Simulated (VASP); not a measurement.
# AlAs (F-43m) in VASP: settings compared

Aim: see how the results for AlAs move with the level of theory and the settings. Levels: PBE, PBEsol, r2SCAN. Tasks: single point.

Everything below comes from runs of VASP 6.6.1. Logs are shortened: lines on timing, memory, paths and dates and some standing lists are left out, and cuts for length are marked.

## Step 1: The cell of the first run

Symmetry: F-43m, No. 216, cubic system. The conventional cell has a = 5.678 Å, b = 5.678 Å, c = 5.678 Å, α = 90.00°, β = 90.00°, γ = 90.00°. Al (site symmetry -43m) has 4 As at 2.46 Å within 3.2 Å. As (site symmetry -43m) has 4 Al at 2.46 Å within 3.2 Å.

## Step 2: Single point, PBE

File INCAR:

```
SYSTEM = AlAs
PREC     = Accurate       ! precision mode
ENCUT    = 500            ! plane-wave cutoff, eV
EDIFF    = 1E-6           ! SCF threshold, eV
ISMEAR   = 0              ! smearing method
SIGMA    = 0.01           ! smearing width, eV
LREAL    = .False.        ! projectors in reciprocal space
LASPH    = .True.         ! aspherical terms in the spheres
NELM     = 120            ! most SCF steps
ALGO     = Normal         ! electronic algorithm
ISIF     = 2              ! what is computed and relaxed
LWAVE    = .False.        ! write WAVECAR
LCHARG   = .False.        ! write CHGCAR
GGA      = PE             ! functional
NBANDS   = 11             ! bands
GGA_COMPAT= .False.
```

File KPOINTS:

```
regular mesh
0
Gamma
  4 4 4
  0 0 0
```

File POSCAR:

```
AlAs
1.0
    0.0000000000      2.8389246373      2.8389246373
    2.8389246373      0.0000000000      2.8389246373
    2.8389246373      2.8389246373      0.0000000000
Al As
1 1
Direct
    0.0000000000      0.0000000000      0.0000000000
    0.2500000000      0.2500000000      0.2500000000
```

Potentials or basis: VASP PAW PBE potentials, release 64 (Al, As).

The run is started by

```bash
$ cat potpaw_PBE.64/Al/POTCAR potpaw_PBE.64/As/POTCAR > POTCAR
$ mpirun -np 1 vasp_std > vasp.out
```

OUTCAR:

```text
SYSTEM = AlAs
   PREC = Accurate
   ENCUT = 500
   EDIFF = 1E-6
   ISMEAR = 0
   LREAL = .False.
   LASPH = .True.
   NELM = 120
   ISIF = 2
   GGA = PE

 ion  position               nearest neighbor table
   1  0.000  0.000  0.000-   2 2.46   2 2.46   2 2.46   2 2.46
   2  0.250  0.250  0.250-   1 2.46   1 2.46   1 2.46   1 2.46

  LATTYP: Found a face centered cubic cell.
 ALAT       =     5.6778492746

  Lattice vectors:

 A1 = (   0.0000000000,   2.8389246373,   2.8389246373)
 A2 = (   2.8389246373,   0.0000000000,   2.8389246373)
 A3 = (   2.8389246373,   2.8389246373,   0.0000000000)

Analysis of symmetry for initial positions (statically):
=====================================================================
 Subroutine PRICEL returns:
 Original cell was already a primitive cell.

 Routine SETGRP: Setting up the symmetry group for a
 face centered cubic supercell.

 Subroutine GETGRP returns: Found 24 space group operations
 (whereof 24 operations were pure point group operations)
 out of a pool of 48 trial point group operations.

The static configuration has the point symmetry T_d .

Analysis of symmetry for dynamics (positions and initial velocities):
=====================================================================
 Subroutine PRICEL returns:
 Original cell was already a primitive cell.

 Routine SETGRP: Setting up the symmetry group for a
 face centered cubic supercell.

 Subroutine GETGRP returns: Found 24 space group operations
 (whereof 24 operations were pure point group operations)
 out of a pool of 48 trial point group operations.

The dynamic configuration has the point symmetry T_d .

 Subroutine INISYM returns: Found 24 space group operations
 (whereof 24 operations are pure point group operations),
 and found     1 'primitive' translations

----------------------------------------------------------------------------------------

                                     Primitive cell

  volume of cell :      45.7606

  direct lattice vectors                    reciprocal lattice vectors
     0.000000000  2.838924637  2.838924637    -0.176123027  0.176123027  0.176123027
     2.838924637  0.000000000  2.838924637     0.176123027 -0.176123027  0.176123027
     2.838924637  2.838924637  0.000000000     0.176123027  0.176123027 -0.176123027

  length of vectors
     4.014845725  4.014845725  4.014845725     0.305054031  0.305054031  0.305054031

  position of ions in fractional coordinates (direct lattice)
     0.000000000  0.000000000  0.000000000
     0.250000000  0.250000000  0.250000000

  ion indices of the primitive-cell ions
   primitive index   ion index
                 1           1
                 2           2

----------------------------------------------------------------------------------------

 KPOINTS: regular mesh

Automatic generation of k-mesh.
 Grid dimensions read from file:
 generate k-points for:    4    4    4

 Generating k-lattice:

  Cartesian coordinates                     Fractional coordinates (reciprocal lattice)
    -0.044030757  0.044030757  0.044030757     0.250000000  0.000000000  0.000000000
     0.044030757 -0.044030757  0.044030757     0.000000000  0.250000000  0.000000000
     0.044030757  0.044030757 -0.044030757     0.000000000  0.000000000  0.250000000

  Length of vectors
     0.076263508  0.076263508  0.076263508

  Shift w.r.t. Gamma in fractional coordinates (k-lattice)
     0.000000000  0.000000000  0.000000000

 Subroutine IBZKPT returns following result:
 ===========================================

 Found      8 irreducible k-points:

 Following reciprocal coordinates:
            Coordinates               Weight
  0.000000  0.000000  0.000000      1.000000
  0.250000  0.000000  0.000000      8.000000
  0.500000  0.000000  0.000000      4.000000
  0.250000  0.250000  0.000000      6.000000
  0.500000  0.250000  0.000000     24.000000
 -0.250000  0.250000  0.000000     12.000000
  0.500000  0.500000  0.000000      3.000000
 -0.250000  0.500000  0.250000      6.000000
   k-points           NKPTS =      8   k-points in BZ     NKDIM =      8   number of bands    NBANDS=     11
   number of dos      NEDOS =    301   number of ions     NIONS =      2
   total plane-waves  NPLWV =  27000
   dimension x,y,z NGX =    30 NGY =   30 NGZ =   30
   dimension x,y,z NGXF=    60 NGYF=   60 NGZF=   60
   ions per type =               1   1
   NGX,Y,Z   is equivalent  to a cutoff of  12.42, 12.42, 12.42 a.u.
   NGXF,Y,Z  is equivalent  to a cutoff of  24.84, 24.84, 24.84 a.u.
 SYSTEM =  AlAs
   PREC   = accura    normal or accurate (medium, high low for compatibility)
   ISTART =      0    job   : 0-new  1-cont  2-samecut
   ICHARG =      2    charge: 1-file 2-atom 10-const
   ISPIN  =      1    spin polarized calculation?
   LNONCOLLINEAR =      F non collinear calculations
   LSORBIT =      F    spin-orbit coupling
   LASPH  =      T    aspherical Exc in radial PAW
   ENCUT  =  500.0 eV  36.75 Ry    6.06 a.u.   7.32  7.32  7.32*2*pi/ulx,y,z
   NELM   =    120;   NELMIN=  2; NELMDL= -5     # of ELM steps
   EDIFF  = 0.1E-05   stopping-criterion for ELM
   LREAL  =      F    real-space projection
   EDIFFG = 0.1E-04   stopping-criterion for IOM
   NSW    =      0    number of steps for IOM
   IBRION =     -1    ionic relax: 0-MD 1-quasi-New 2-CG
   NFREE  =      0    steps in history (QN), initial steepest desc. (CG)
   ISIF   =      2    stress and relaxation
   ISYM   =      2    0-nonsym 1-usesym 2-fastsym
   POTIM  = 0.5000    time-step for ionic-motion
   TEBEG  =    0.0;   TEEND  =   0.0 temperature during run
   PSTRESS=    0.0 pullay stress
   NELECT =       8.0000    total number of electrons
   NUPDOWN=      -1.0000    fix difference up-down
   EMIN   =  10.00;   EMAX   =-10.00  energy-range for DOS
   EFERMI =   0.00;   METHOD = LEGACY
   ISMEAR =     0;   SIGMA  =   0.01  broadening in eV -4-tet -1-fermi 0-gaus
   EFERMI_NEDOS =   21; number of points for ismear=-14 and -15
   IALGO  =     38    algorithm
   IMIX   =      4    mixing-type and parameters
     AMIX     =   0.40;   BMIX     =  1.00
     AMIX_MAG =   1.60;   BMIX_MAG =  1.00
  volume/ion in A,a.u.               =      22.88       154.40
  Fermi-wavevector in a.u.,A,eV,Ry     =   0.915393  1.729842 11.400927  0.837945
  Thomas-Fermi vector in A             =   2.040129
   LORBIT       =      0    0 simple, 1 ext, 2 COOP (PROOUT), +10 PAW based schemes
   GGA     = PE    functional components
   LHFCALC =     F    Hartree Fock is set to
   AEXX    =    0.0000 exact exchange contribution
   IVDW    =     0    specifies the selected vdW correction
   LEPSILON=     F    determine dielectric tensor
   LRPA    =     F    only Hartree local field effects (RPA)
 non-spin polarized calculation
 Gauss-broadening in eV      SIGMA  =   0.01
  energy-cutoff  :      500.00
  volume of cell :       45.76
 maximum number of plane-waves:      1211
 NGX is ok and might be reduce to    30
   NGX = 15   NGY = 15   NGZ = 15

 number of electron       7.9999999 magnetization

 Free energy of the ion-electron system (eV)
  ---------------------------------------------------
  ext. energy  EPLUGINS =         0.00000000
  ---------------------------------------------------
  free energy    TOTEN  =        -9.26468706 eV

  energy without entropy =       -9.26468706  energy(sigma->0) =       -9.26468706

 E-fermi :   3.9343     XC(G=0):  -8.9862

 val. band max:        3.8529088083   @ k =   0.0000   0.0000   0.0000
 cond. band min:       5.2790178052   @ k =   0.5000   0.5000   0.0000
 fundamental gap:      1.4261089969
 Fermi energy:         3.9343156398

 k-point     1 :       0.0000    0.0000    0.0000
  band No.  band energies     occupation
      1      -7.9617      2.00000
      2       3.8529      2.00000
      3       3.8529      2.00000
      4       3.8529      2.00000
      5       5.8357      0.00000
      6       8.0967      0.00000
      7       8.0967      0.00000
      8       8.0967      0.00000
      9      12.6594      0.00000
     10      12.8211      0.00000
     11      12.8211      0.00000

 k-point     2 :       0.2500    0.0000    0.0000
  band No.  band energies     occupation
      1      -7.3891      2.00000
      2       0.4732      2.00000
      3       3.3746      2.00000
      4       3.3746      2.00000
      5       6.4154      0.00000
      6       8.7211      0.00000
      7       8.7211      0.00000
      8      10.2480      0.00000
      9      12.1203      0.00000
     10      12.1203      0.00000
     11      13.2062      0.00000

 k-point     3 :       0.5000    0.0000    0.0000
  band No.  band energies     occupation
      1      -6.5540      2.00000
      2      -1.6969      2.00000
      3       3.0295      2.00000
      4       3.0295      2.00000
      5       5.9450      0.00000
      6       8.4994      0.00000
      7       8.4994      0.00000
      8      11.5722      0.00000
      9      14.9750      0.00000
     10      15.3483      0.00000
     11      15.3483      0.00000

 k-point     4 :       0.2500    0.2500    0.0000
  band No.  band energies     occupation
      1      -7.1912      2.00000
      2       0.6394      2.00000
      3       2.5155      2.00000
      4       2.5155      2.00000
      5       6.4079      0.00000
      6       7.5908      0.00000
      7      10.6300      0.00000
      8      10.6300      0.00000
      9      11.2387      0.00000
     10      13.9100      0.00000
     11      16.0190      0.00000

 k-point     5 :       0.5000    0.2500    0.0000
  band No.  band energies     occupation
      1      -6.3249      2.00000
      2      -1.1832      2.00000
      3       1.1370      2.00000
      4       2.2442      2.00000
      5       6.3906      0.00000
      6       8.9832      0.00000
      7      10.1781      0.00000
      8      10.7405      0.00000
      9      14.1210      0.00000
     10      15.2336      0.00000
     11      16.6890      0.00000

 k-point     6 :      -0.2500    0.2500    0.0000
  band No.  band energies     occupation
      1      -6.6336      2.00000
      2      -0.6868      2.00000
      3       0.9981      2.00000
      4       2.9563      2.00000
      5       7.2134      0.00000
      6       9.5725      0.00000
      7       9.7106      0.00000
      8      10.1225      0.00000
      9      11.4698      0.00000
     10      14.0725      0.00000
     11      16.2684      0.00000

 k-point     7 :       0.5000    0.5000    0.0000
  band No.  band energies     occupation
      1      -6.0077      2.00000
      2      -1.5668      2.00000
      3       1.6891      2.00000
      4       1.6891      2.00000
      5       5.2790      0.00000
      6       6.1244      0.00000
      7      14.1017      0.00000
      8      14.1017      0.00000
      9      15.5364      0.00000
     10      16.3443      0.00000
     11      16.3443      0.00000

 k-point     8 :      -0.2500    0.5000    0.2500
  band No.  band energies     occupation
      1      -5.9762      2.00000
      2      -1.2331      2.00000
      3       0.6980      2.00000
      4       1.0442      2.00000
      5       8.1629      0.00000
      6       9.4352      0.00000
      7       9.5014      0.00000
      8       9.8766      0.00000
      9      14.3875      0.00000
     10      16.0641      0.00000
     11      16.3726      0.00000

------------------------ aborting loop because EDIFF is reached ----------------------------------------

  FORCE on cell =-STRESS in cart. coord.  units (eV):
  Direction    XX          YY          ZZ          XY          YZ          ZX
  --------------------------------------------------------------------------------------
  -------------------------------------------------------------------------------------
  Total        0.6729390      0.6729390      0.6729390      0.0000000      0.0000000      0.0000000
  in kB       23.5610545     23.5610545     23.5610545      0.0000000      0.0000000      0.0000000
  external PRESSURE =      23.5610545 kB  Pullay stress =       0.0000000 kB

 VOLUME and BASIS-vectors are now :
 -----------------------------------------------------------------------------
  energy-cutoff  :      500.00
  volume of cell :       45.76
      direct lattice vectors                 reciprocal lattice vectors
     0.000000000  2.838924637  2.838924637    -0.176123027  0.176123027  0.176123027
     2.838924637  0.000000000  2.838924637     0.176123027 -0.176123027  0.176123027
     2.838924637  2.838924637  0.000000000     0.176123027  0.176123027 -0.176123027

 POSITION                                       TOTAL-FORCE (eV/Angst)
 -----------------------------------------------------------------------------------
      0.00000      0.00000      0.00000        -0.000000     -0.000000     -0.000000
      1.41946      1.41946      1.41946         0.000000      0.000000      0.000000
 -----------------------------------------------------------------------------------
    total drift:                               -0.000000     -0.000000     -0.000000

  FREE ENERGIE OF THE ION-ELECTRON SYSTEM (eV)
  ---------------------------------------------------
  free  energy   TOTEN  =        -9.2646870630 eV

  energy  without entropy=       -9.2646870630  energy(sigma->0) =       -9.26468706
```

It took 5.6 s on 1 thread of Intel Xeon 6975P-C (Granite Rapids), shared host; peak memory 0.16 GiB.

What came out:

```
Free energy            : -9.2647 eV
Pressure               : 2.4 GPa
Band gap on the k mesh : 1.43 eV (least direct gap 1.98 eV)
```

Caveat: the k points lie up to 0.48 Å⁻¹ apart.

## Step 3: Single point, PBEsol

File INCAR:

```
SYSTEM = AlAs
PREC = Accurate
ENCUT = 500
EDIFF = 1E-6
ISMEAR = 0
SIGMA = 0.01
LREAL = .False.
LASPH = .True.
NELM = 120
ALGO = Normal
ISIF = 2
LWAVE = .False.
LCHARG = .False.
GGA = PS
NBANDS = 11
GGA_COMPAT = .False.
```

File KPOINTS:

```
Automatic mesh
0
Gamma
  4 4 4
  0 0 0
```

POSCAR is that of step 2.

Potentials or basis: VASP PAW PBE potentials, release 64 (Al, As).

The run is started by

```bash
$ cat potpaw_PBE.64/Al/POTCAR potpaw_PBE.64/As/POTCAR > POTCAR
$ mpirun -np 1 vasp_std > vasp.out
```

OUTCAR:

```text
SYSTEM = AlAs
   PREC = Accurate
   ENCUT = 500
   EDIFF = 1E-6
   ISMEAR = 0
   LREAL = .False.
   LASPH = .True.
   NELM = 120
   ISIF = 2
   GGA = PS

 ion  position               nearest neighbor table
   1  0.000  0.000  0.000-   2 2.46   2 2.46   2 2.46   2 2.46
   2  0.250  0.250  0.250-   1 2.46   1 2.46   1 2.46   1 2.46

  LATTYP: Found a face centered cubic cell.
 ALAT       =     5.6778492746

  Lattice vectors:

 A1 = (   0.0000000000,   2.8389246373,   2.8389246373)
 A2 = (   2.8389246373,   0.0000000000,   2.8389246373)
 A3 = (   2.8389246373,   2.8389246373,   0.0000000000)

Analysis of symmetry for initial positions (statically):
=====================================================================
 Subroutine PRICEL returns:
 Original cell was already a primitive cell.

 Routine SETGRP: Setting up the symmetry group for a
 face centered cubic supercell.

 Subroutine GETGRP returns: Found 24 space group operations
 (whereof 24 operations were pure point group operations)
 out of a pool of 48 trial point group operations.

The static configuration has the point symmetry T_d .

Analysis of symmetry for dynamics (positions and initial velocities):
[... 153 lines left out ...]
      2       3.7678      2.00000
      3       3.7678      2.00000
      4       3.7678      2.00000
      5       5.6660      0.00000
      6       7.9844      0.00000
      7       7.9844      0.00000
      8       7.9844      0.00000
      9      12.4040      0.00000
     10      12.7128      0.00000
     11      12.7128      0.00000
[... 85 lines left out ...]
 k-point     8 :      -0.2500    0.5000    0.2500
  band No.  band energies     occupation
      1      -6.0767      2.00000
      2      -1.3200      2.00000
      3       0.5719      2.00000
      4       0.9211      2.00000
      5       7.9763      0.00000
      6       9.3266      0.00000
      7       9.3523      0.00000
      8       9.7052      0.00000
      9      14.2344      0.00000
     10      15.9741      0.00000
     11      16.2063      0.00000

------------------------ aborting loop because EDIFF is reached ----------------------------------------

  FORCE on cell =-STRESS in cart. coord.  units (eV):
  Direction    XX          YY          ZZ          XY          YZ          ZX
  --------------------------------------------------------------------------------------
  -------------------------------------------------------------------------------------
  Total        0.1255665      0.1255665      0.1255665     -0.0000000      0.0000000     -0.0000000
  in kB        4.3963545      4.3963545      4.3963545     -0.0000000      0.0000000     -0.0000000
  external PRESSURE =       4.3963545 kB  Pullay stress =       0.0000000 kB

 VOLUME and BASIS-vectors are now :
 -----------------------------------------------------------------------------
  energy-cutoff  :      500.00
  volume of cell :       45.76
      direct lattice vectors                 reciprocal lattice vectors
     0.000000000  2.838924637  2.838924637    -0.176123027  0.176123027  0.176123027
     2.838924637  0.000000000  2.838924637     0.176123027 -0.176123027  0.176123027
     2.838924637  2.838924637  0.000000000     0.176123027  0.176123027 -0.176123027

 POSITION                                       TOTAL-FORCE (eV/Angst)
 -----------------------------------------------------------------------------------
      0.00000      0.00000      0.00000         0.000000      0.000000      0.000000
      1.41946      1.41946      1.41946        -0.000000     -0.000000     -0.000000
 -----------------------------------------------------------------------------------
    total drift:                               -0.000000     -0.000000      0.000000

  FREE ENERGIE OF THE ION-ELECTRON SYSTEM (eV)
  ---------------------------------------------------
  free  energy   TOTEN  =        -9.9444589707 eV

  energy  without entropy=       -9.9444589707  energy(sigma->0) =       -9.94445897
```

stdout:

```text
POSCAR found type information on POSCAR AlAs
 POSCAR found :  2 types and       2 ions
 scaLAPACK will be used
 -----------------------------------------------------------------------------
|                                                                             |
|                                                                             |
|     You enforced a specific xc type in the INCAR file but a different       |
|     I HOPE YOU KNOW WHAT YOU ARE DOING!                                     |
|                                                                             |
 -----------------------------------------------------------------------------

 LDA part: xc-table for (Slater+PW92), standard interpolation
 POSCAR, INCAR and KPOINTS ok, starting setup
 FFT: planning ... GRIDC
 FFT: planning ... GRID_SOFT
 FFT: planning ... GRID
 WAVECAR not read
 entering main loop
```

Wall time 6.9 s (1 thread of Intel Xeon 6975P-C (Granite Rapids), shared host); peak memory 0.16 GiB.

Results:

| Property | Result |
| --- | --- |
| Free energy | -9.9445 eV |
| Pressure | 0.4 GPa |
| Band gap on the k mesh | 1.30 eV (least direct gap 1.90 eV) |

Levels at points of the mesh, in eV from the valence-band top:
| k point | band 1 | band 2 | band 3 | band 4 | band 5 | band 6 | band 7 | band 8 | band 9 |
| --- | --- | --- | --- | --- | --- | --- | --- | --- | --- |
| (0.00, 0.00, 0.00) | -11.84 | 0.00 | 0.00 | 0.00 | 1.90 | 4.22 | 4.22 | 4.22 | 8.64 |
| (0.50, 0.00, 0.00) | -10.42 | -5.58 | -0.82 | -0.82 | 2.03 | 4.59 | 4.59 | 7.54 | 10.98 |
| (0.50, 0.50, 0.00) | -9.88 | -5.43 | -2.18 | -2.18 | 1.30 | 2.19 | 10.19 | 10.19 | 11.57 |

Caveat: the k points lie up to 0.48 Å⁻¹ apart; the PAW data sets were made with another functional, which shifts forces and pressure a little. A k mesh can miss the band edges.

(Continued in part 2 of 2.)
